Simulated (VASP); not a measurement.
Here is a VASP 6.6.1 calculation.

The input POSCAR:

```
Na4NbGaSi3O12
1.0
    4.5305437628      2.6157106610      7.4004523400
   -4.5305437628      2.6157106610      7.4004523400
    0.0000000000     -5.2314213220      7.4004523400
Na Nb Ga Si O
8 2 2 6 24
Direct
    0.8847594900      0.6212212700      0.2379491000
    0.6212212700      0.2379491000      0.8847594900
    0.2379491000      0.8847594900      0.6212212700
    0.3847594900      0.7379491000      0.1212212700
    0.7379491000      0.1212212700      0.3847594900
    0.1212212700      0.3847594900      0.7379491000
    0.4952639200      0.4952639200      0.4952639200
    0.9952639200      0.9952639200      0.9952639200
    0.6466934700      0.6466934700      0.6466934700
    0.1466934700      0.1466934700      0.1466934700
    0.3509710400      0.3509710400      0.3509710400
    0.8509710400      0.8509710400      0.8509710400
    0.5451998900      0.9631424300      0.2474414100
    0.9631424300      0.2474414100      0.5451998900
    0.2474414100      0.5451998900      0.9631424300
    0.0451998900      0.7474414100      0.4631424300
    0.7474414100      0.4631424300      0.0451998900
    0.4631424300      0.0451998900      0.7474414100
    0.5164506700      0.1407124700      0.2736409800
    0.1407124700      0.2736409800      0.5164506700
    0.2736409800      0.5164506700      0.1407124700
    0.0164506700      0.7736409800      0.6407124700
    0.7736409800      0.6407124700      0.0164506700
    0.6407124700      0.0164506700      0.7736409800
    0.4919842300      0.8579754400      0.7266039400
    0.8579754400      0.7266039400      0.4919842300
    0.7266039400      0.4919842300      0.8579754400
    0.9919842300      0.2266039400      0.3579754400
    0.2266039400      0.3579754400      0.9919842300
    0.3579754400      0.9919842300      0.2266039400
    0.4324579600      0.2268514500      0.5747296700
    0.2268514500      0.5747296700      0.4324579600
    0.5747296700      0.4324579600      0.2268514500
    0.9324579600      0.0747296700      0.7268514500
    0.0747296700      0.7268514500      0.9324579600
    0.7268514500      0.9324579600      0.0747296700
    0.5612229300      0.7771790500      0.4275492200
    0.7771790500      0.4275492200      0.5612229300
    0.4275492200      0.5612229300      0.7771790500
    0.0612229300      0.9275492200      0.2771790500
    0.9275492200      0.2771790500      0.0612229300
    0.2771790500      0.0612229300      0.9275492200
```

Contents of INCAR.step1:

```
ALGO = Normal ; EDIFF = 1E-4
ENCUT = 520 ; GGA = PE
ISMEAR = -1 ; LASPH = True
LCHARG = False ; LREAL = Auto
LUSENCCL = False ; LWAVE = True
NBANDS = 165 ; NELM = 60
PREC = Accurate ; SIGMA = 0.02
```

The input INCAR.step2:

```
ALGO = Normal ; EDIFF = 1E-8
ENCUT = 520 ; ISIF = 2
ISMEAR = -1 ; ISTART = 1
LASPH = True ; LCHARG = False
LEFG = True ; LMIXTAU = True
LREAL = Auto ; LUSENCCL = False
LWAVE = False ; METAGGA = R2SCAN
NBANDS = 165 ; NELM = 60
PREC = Accurate ; SIGMA = 0.02
```

The input KPOINTS:

```
k-points
0
Gamma
  3 3 3
```

Potentials or basis: VASP PAW PBE potentials, release 64 (Na_pv, Nb_sv, Ga_d, Si, O).

Launch:

```sh
$ cat potpaw_PBE.64/Na_pv/POTCAR potpaw_PBE.64/Nb_sv/POTCAR potpaw_PBE.64/Ga_d/POTCAR potpaw_PBE.64/Si/POTCAR potpaw_PBE.64/O/POTCAR > POTCAR
$ cp INCAR.step1 INCAR
$ mpirun -np 1 vasp_std > vasp.out
$ cp INCAR.step2 INCAR
$ mpirun -np 1 vasp_std > vasp.out
```

Problem. What does it give for the pressure?

Solution. -6.1 GPa.

Problem. What does it give for the band gap on the k mesh?

Solution. 3.05 eV.

Forces on the atoms (eV/Å):
```
Na  -0.122  0.139 -0.130
Na   0.181  0.036 -0.130
Na  -0.059 -0.175 -0.130
Na   0.059 -0.175 -0.130
Na  -0.181  0.036 -0.130
Na   0.122  0.139 -0.130
Na   0.000  0.000 -0.162
Na   0.000  0.000 -0.162
Nb   0.000  0.000 -0.049
Nb   0.000  0.000 -0.049
Ga   0.000  0.000  0.276
Ga   0.000  0.000  0.276
Si  -0.014  0.241  0.177
Si   0.216 -0.108  0.177
Si  -0.202 -0.133  0.177
Si   0.202 -0.133  0.177
Si  -0.216 -0.108  0.177
Si   0.014  0.241  0.177
O    0.130 -0.225 -0.266
O   -0.260  0.000 -0.266
O    0.130  0.225 -0.266
O   -0.130  0.225 -0.266
O    0.260  0.000 -0.266
O   -0.130 -0.225 -0.266
O    0.332  0.260 -0.074
O    0.060 -0.418 -0.074
O   -0.392  0.157 -0.074
O    0.392  0.157 -0.074
O   -0.060 -0.418 -0.074
O   -0.332  0.260 -0.074
O    0.216 -0.343  0.031
O   -0.405 -0.016  0.031
O    0.189  0.359  0.031
O   -0.189  0.359  0.031
O    0.405 -0.016  0.031
O   -0.216 -0.343  0.031
O    0.031 -0.112  0.240
O   -0.112  0.029  0.240
O    0.082  0.083  0.240
O   -0.082  0.083  0.240
O    0.112  0.029  0.240
O   -0.031 -0.112  0.240
```

Caveat: the cell stands under tension; without QUAD_EFG the Cq values of the log hold for a quadrupole moment of 1 mb, not for the nuclei; the PAW data sets were made with another functional, which shifts forces and pressure a little. A k mesh can miss the band edges.

Time and hardware: the VASP run behind this (42 atoms in its input) took 10 min of wall time on one NVIDIA H100 GPU, with one MPI rank of Intel Xeon Platinum 8481C (Sapphire Rapids). The host and GPU were shared with other jobs, which can slow a run.
